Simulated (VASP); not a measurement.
# WSe2 in VASP: single point with r2SCAN

Aim: the single point of WSe2 with r2SCAN.

Program: VASP 6.6.1. These are calculated values, not measurements. Logs are shortened: lines on timing, memory, paths and dates and some standing lists are left out, and cuts for length are marked.

## Step 1: The cell of the first run

The cell holds a slab with vacuum, 3 atoms: a = 3.505 Å, b = 3.446 Å, c = 17.005 Å, α = 83.48°, β = 95.18°, γ = 116.32°.

## Step 2: Single point, r2SCAN (atoms moved at random and the cell strained at random)

Contents of POSCAR:

```
WSe2
1.0
    3.4990017282      0.1315280504     -0.1582318881
   -1.6355942312      3.0267646281      0.1950754384
   -0.7953061577      0.6730014743     16.9728726256
W Se
1 2
Direct
   -0.0076143232      0.0012906554      0.0009323605
    0.3300574229      0.6612719799      0.0976952680
    0.3442235670      0.6707706981      0.9013723715
```

Contents of INCAR.step1:

```
PREC     = Accurate       # precision mode
ENCUT    = 520            # plane-wave cutoff, eV
ISMEAR   = 0              # smearing method
SIGMA    = 0.05           # smearing width, eV
LREAL    = False          # projectors in reciprocal space
LASPH    = True           # aspherical terms in the spheres
NELM     = 60             # most SCF steps
NBANDS   = 20             # bands
GGA      = PE             # functional
ALGO     = Normal         # electronic algorithm
EDIFF    = 1E-4           # SCF threshold, eV
LWAVE    = True           # write WAVECAR
LCHARG   = False          # write CHGCAR
```

Contents of INCAR.step2:

```
PREC     = Accurate       # precision mode
ENCUT    = 520            # plane-wave cutoff, eV
EDIFF    = 1E-7           # SCF threshold, eV
ISMEAR   = 0              # smearing method
SIGMA    = 0.05           # smearing width, eV
LREAL    = False          # projectors in reciprocal space
LASPH    = True           # aspherical terms in the spheres
NELM     = 60             # most SCF steps
ALGO     = Normal         # electronic algorithm
ISIF     = 2              # what is computed and relaxed
LWAVE    = False          # write WAVECAR
LCHARG   = False          # write CHGCAR
METAGGA  = R2SCAN         # meta-GGA
LMIXTAU  = True         
NBANDS   = 20             # bands
ISTART   = 1
```

Contents of KPOINTS:

```
regular mesh
0
Gamma
  12 12 2
```

Potentials or basis: VASP PAW PBE potentials, release 64 (W_sv, Se).

Launch:

```bash
cat potpaw_PBE.64/W_sv/POTCAR potpaw_PBE.64/Se/POTCAR > POTCAR
cp INCAR.step1 INCAR
mpirun -np 1 vasp_std > vasp.out
cp INCAR.step2 INCAR
mpirun -np 1 vasp_std > vasp.out
```

OUTCAR:

```text
PREC = Accurate
   ENCUT = 520
   EDIFF = 1E-7
   ISMEAR = 0
   LREAL = False
   LASPH = True
   NELM = 60
   ISIF = 2
   METAGGA = R2SCAN
   ISTART = 1

 ion  position               nearest neighbor table
   1  0.992  0.001  0.001-   2 2.43   3 2.58   3 2.60   2 2.70   2 2.72   3 2.78
   2  0.330  0.661  0.098-   1 2.43   1 2.70   1 2.72
   3  0.344  0.671  0.901-   1 2.58   1 2.60   1 2.78

  LATTYP: Found a triclinic cell.
 ALAT       =     3.4459435616
 B/A-ratio  =     1.0642118211
 C/A-ratio  =     4.9347350219
 COS(alpha) =     0.0203478325
 COS(beta)  =     0.1134654107
 COS(gamma) =     0.5158511574

  Lattice vectors:

 A1 = (   1.6355942312,  -3.0267646281,  -0.1950754384)
 A2 = (  -1.8634074970,  -3.1582926785,  -0.0368435503)
 A3 = (   0.7953061577,  -0.6730014743, -16.9728726256)

Analysis of symmetry for initial positions (statically):
=====================================================================
 Subroutine PRICEL returns:
 Original cell was already a primitive cell.

 Routine SETGRP: Setting up the symmetry group for a
 triclinic supercell.

 Subroutine GETGRP returns: Found  1 space group operations
 (whereof  1 operations were pure point group operations)
 out of a pool of  2 trial point group operations.

The static configuration has the point symmetry C_1 .

Analysis of symmetry for dynamics (positions and initial velocities):
=====================================================================
 Subroutine PRICEL returns:
 Original cell was already a primitive cell.

 Routine SETGRP: Setting up the symmetry group for a
 triclinic supercell.

 Subroutine GETGRP returns: Found  1 space group operations
 (whereof  1 operations were pure point group operations)
 out of a pool of  2 trial point group operations.

The dynamic configuration has the point symmetry C_1 .

 Subroutine INISYM returns: Found  1 space group operations
 (whereof  1 operations are pure point group operations),
 and found     1 'primitive' translations

----------------------------------------------------------------------------------------

                                     Primitive cell

  volume of cell :     182.7187

  direct lattice vectors                    reciprocal lattice vectors
     3.499001728  0.131528050 -0.158231888     0.280439925  0.151082486  0.007150049
    -1.635594231  3.026764628  0.195075438    -0.012800550  0.324336174 -0.013460248
    -0.795306158  0.673001474 16.972872626     0.002761560 -0.002319228  0.059138907

  length of vectors
     3.505046370  3.445943562 17.004818377     0.318627670  0.324867644  0.059248758

  position of ions in fractional coordinates (direct lattice)
     0.992385677  0.001290655  0.000932361
     0.330057423  0.661271980  0.097695268
     0.344223567  0.670770698  0.901372372

  ion indices of the primitive-cell ions
   primitive index   ion index
                 1           1
                 2           2
                 3           3

----------------------------------------------------------------------------------------

 KPOINTS: regular mesh

Automatic generation of k-mesh.
 Grid dimensions read from file:
 generate k-points for:   12   12    2

 Generating k-lattice:

  Cartesian coordinates                     Fractional coordinates (reciprocal lattice)
     0.023369994  0.012590207  0.000595837     0.083333333 -0.000000000 -0.000000000
    -0.001066712  0.027028014 -0.001121687    -0.000000000  0.083333333 -0.000000000
     0.001380780 -0.001159614  0.029569453    -0.000000000  0.000000000  0.500000000

  Length of vectors
     0.026552306  0.027072304  0.029624379

  Shift w.r.t. Gamma in fractional coordinates (k-lattice)
     0.000000000  0.000000000  0.000000000

 Subroutine IBZKPT returns following result:
 ===========================================

 Found    148 irreducible k-points:

 Following reciprocal coordinates:
            Coordinates               Weight
  0.000000  0.000000  0.000000      1.000000
  0.083333  0.000000  0.000000      2.000000
  0.166667  0.000000 -0.000000      2.000000
  0.250000  0.000000  0.000000      2.000000
  0.333333  0.000000  0.000000      2.000000
  0.416667  0.000000  0.000000      2.000000
[... 16 lines left out ...]
  0.250000  0.166667  0.000000      2.000000
  0.333333  0.166667  0.000000      2.000000
 [... further k-points ...]
   k-points           NKPTS =    148   k-points in BZ     NKDIM =    148   number of bands    NBANDS=     20
   number of dos      NEDOS =    301   number of ions     NIONS =      3
   total plane-waves  NPLWV =  98784
   dimension x,y,z NGX =    28 NGY =   28 NGZ =  126
   dimension x,y,z NGXF=    56 NGYF=   56 NGZF=  252
   ions per type =               1   2
   NGX,Y,Z   is equivalent  to a cutoff of  13.28, 13.51, 12.32 a.u.
   NGXF,Y,Z  is equivalent  to a cutoff of  26.56, 27.02, 24.64 a.u.
 SYSTEM =  unknown system
   PREC   = accura    normal or accurate (medium, high low for compatibility)
   ISTART =      1    job   : 0-new  1-cont  2-samecut
   ICHARG =      0    charge: 1-file 2-atom 10-const
   ISPIN  =      1    spin polarized calculation?
   LNONCOLLINEAR =      F non collinear calculations
   LSORBIT =      F    spin-orbit coupling
   LASPH  =      T    aspherical Exc in radial PAW
   ENCUT  =  520.0 eV  38.22 Ry    6.18 a.u.   6.52  6.41 31.62*2*pi/ulx,y,z
   NELM   =     60;   NELMIN=  2; NELMDL=  0     # of ELM steps
   EDIFF  = 0.1E-06   stopping-criterion for ELM
   LREAL  =      F    real-space projection
   EDIFFG = 0.1E-05   stopping-criterion for IOM
   NSW    =      0    number of steps for IOM
   IBRION =     -1    ionic relax: 0-MD 1-quasi-New 2-CG
   NFREE  =      0    steps in history (QN), initial steepest desc. (CG)
   ISIF   =      2    stress and relaxation
   ISYM   =      2    0-nonsym 1-usesym 2-fastsym
   POTIM  = 0.5000    time-step for ionic-motion
   TEBEG  =    0.0;   TEEND  =   0.0 temperature during run
   PSTRESS=    0.0 pullay stress
   NELECT =      26.0000    total number of electrons
   NUPDOWN=      -1.0000    fix difference up-down
   EMIN   =  10.00;   EMAX   =-10.00  energy-range for DOS
   EFERMI =   0.00;   METHOD = LEGACY
   ISMEAR =     0;   SIGMA  =   0.05  broadening in eV -4-tet -1-fermi 0-gaus
   EFERMI_NEDOS =   21; number of points for ismear=-14 and -15
   IALGO  =     38    algorithm
   IMIX   =      4    mixing-type and parameters
     AMIX     =   0.40;   BMIX     =  1.00
     AMIX_MAG =   1.60;   BMIX_MAG =  1.00
  volume/ion in A,a.u.               =      60.91       411.02
  Fermi-wavevector in a.u.,A,eV,Ry     =   0.854683  1.615116  9.938821  0.730483
  Thomas-Fermi vector in A             =   1.971317
   LORBIT       =      0    0 simple, 1 ext, 2 COOP (PROOUT), +10 PAW based schemes
   METAGGA = R2SCAN    functional components
   LHFCALC =     F    Hartree Fock is set to
   AEXX    =    0.0000 exact exchange contribution
   IVDW    =     0    specifies the selected vdW correction
   LEPSILON=     F    determine dielectric tensor
   LRPA    =     F    only Hartree local field effects (RPA)
 non-spin polarized calculation
 Gauss-broadening in eV      SIGMA  =   0.05
  energy-cutoff  :      520.00
  volume of cell :      182.72
 maximum number of plane-waves:      4949
 NGX is ok and might be reduce to    28

 number of electron      26.0000001 magnetization

 Free energy of the ion-electron system (eV)
  ---------------------------------------------------
  ext. energy  EPLUGINS =         0.00000000
  ---------------------------------------------------
  free energy    TOTEN  =       -80.96637720 eV

  energy without entropy =      -80.96637720  energy(sigma->0) =      -80.96637720

 E-fermi :  -1.1762     XC(G=0):  -4.4708

 val. band max:       -1.5402698095   @ k =  -0.0000   0.0000   0.5000
 cond. band min:      -0.6838501747   @ k =   0.3333   0.3333   0.0000
 fundamental gap:      0.8564196347
 Fermi energy:        -1.1762392361

 k-point     1 :       0.0000    0.0000    0.0000
  band No.  band energies     occupation
      1     -78.0169      2.00000
      2     -41.5413      2.00000
      3     -41.4821      2.00000
      4     -41.4483      2.00000
      5     -16.3652      2.00000
      6     -15.1746      2.00000
[... 12 lines left out ...]
     19       3.8445      0.00000
     20       4.0723      0.00000

 k-point     2 :       0.0833    0.0000    0.0000
  band No.  band energies     occupation
      1     -78.0167      2.00000
      2     -41.5472      2.00000
      3     -41.4829      2.00000
      4     -41.4485      2.00000
      5     -16.2914      2.00000
      6     -15.1434      2.00000
[... 12 lines left out ...]
     19       3.9840      0.00000
     20       4.1977      0.00000

 k-point     3 :       0.1667    0.0000   -0.0000
  band No.  band energies     occupation
      1     -78.0161      2.00000
      2     -41.5636      2.00000
      3     -41.4854      2.00000
      4     -41.4482      2.00000
      5     -16.0817      2.00000
      6     -15.0559      2.00000
[... 12 lines left out ...]
     19       4.4303      0.00000
     20       4.5462      0.00000

 k-point     4 :       0.2500    0.0000    0.0000
  band No.  band energies     occupation
      1     -78.0153      2.00000
      2     -41.5867      2.00000
      3     -41.4894      2.00000
      4     -41.4463      2.00000
      5     -15.7727      2.00000
      6     -14.9297      2.00000
[... 429 lines left out ...]
 k-point    23 :       0.2500    0.1667    0.0000
  band No.  band energies     occupation
      1     -78.0141      2.00000
      2     -41.6049      2.00000
      3     -41.5098      2.00000
      4     -41.4431      2.00000
      5     -15.3112      2.00000
      6     -14.7347      2.00000
[... 12 lines left out ...]
     19       5.3828      0.00000
     20       5.8001      0.00000

 k-point    24 :       0.3333    0.1667    0.0000
  band No.  band energies     occupation
      1     -78.0135      2.00000
      2     -41.6191      2.00000
      3     -41.5162      2.00000
      4     -41.4405      2.00000
      5     -15.0520      2.00000
      6     -14.6256      2.00000
[... 12 lines left out ...]
     19       6.0199      0.00000
     20       6.3014      0.00000

 [... further k-points ...]

------------------------ aborting loop because EDIFF is reached ----------------------------------------

  FORCE on cell =-STRESS in cart. coord.  units (eV):
  Direction    XX          YY          ZZ          XY          YZ          ZX
  --------------------------------------------------------------------------------------
  -------------------------------------------------------------------------------------
  Total       -4.9362701     -6.0190010     -2.9547380     -1.9020175     -2.5295149      3.8326750
  in kB      -43.2839238    -52.7779017    -25.9087635    -16.6779327    -22.1801741     33.6069962
  external PRESSURE =     -40.6568630 kB  Pullay stress =       0.0000000 kB

 VOLUME and BASIS-vectors are now :
 -----------------------------------------------------------------------------
  energy-cutoff  :      520.00
  volume of cell :      182.72
      direct lattice vectors                 reciprocal lattice vectors
     3.499001728  0.131528050 -0.158231888     0.280439925  0.151082486  0.007150049
    -1.635594231  3.026764628  0.195075438    -0.012800550  0.324336174 -0.013460248
    -0.795306158  0.673001474 16.972872626     0.002761560 -0.002319228  0.059138907

 POSITION                                       TOTAL-FORCE (eV/Angst)
 -----------------------------------------------------------------------------------
      3.46951      0.13506     -0.14095        -0.191233      0.278280     -0.903287
     -0.00440      2.11068      1.73494         1.204570     -0.858850     -0.344105
     -0.60954      2.68217     15.37526        -1.013338      0.580570      1.247392
 -----------------------------------------------------------------------------------
    total drift:                                0.000258     -0.000016      0.000180

  FREE ENERGIE OF THE ION-ELECTRON SYSTEM (eV)
  ---------------------------------------------------
  free  energy   TOTEN  =       -80.9663771996 eV

  energy  without entropy=      -80.9663771996  energy(sigma->0) =      -80.96637720
```

Wall time 80 min (1 thread of Intel Xeon 8259CL, shared host); peak memory 0.71 GiB.

Results:

* Free energy: -80.9664 eV
* Largest force: 1.709 eV/Å
* Band gap on the k mesh: 0.86 eV (least direct gap 1.00 eV)

Forces in eV/Å, atoms in the order of the input:
```
W   -0.191  0.278 -0.903
Se   1.205 -0.859 -0.344
Se  -1.013  0.581  1.247
```

Caveat: the cell differs from its parent crystal (atoms moved at random and the cell strained at random); there is no dipole correction, which matters where the two faces differ; the PAW data sets were made with another functional, which shifts forces and pressure a little; spin-orbit coupling is left out, which moves the levels of the heavy elements.
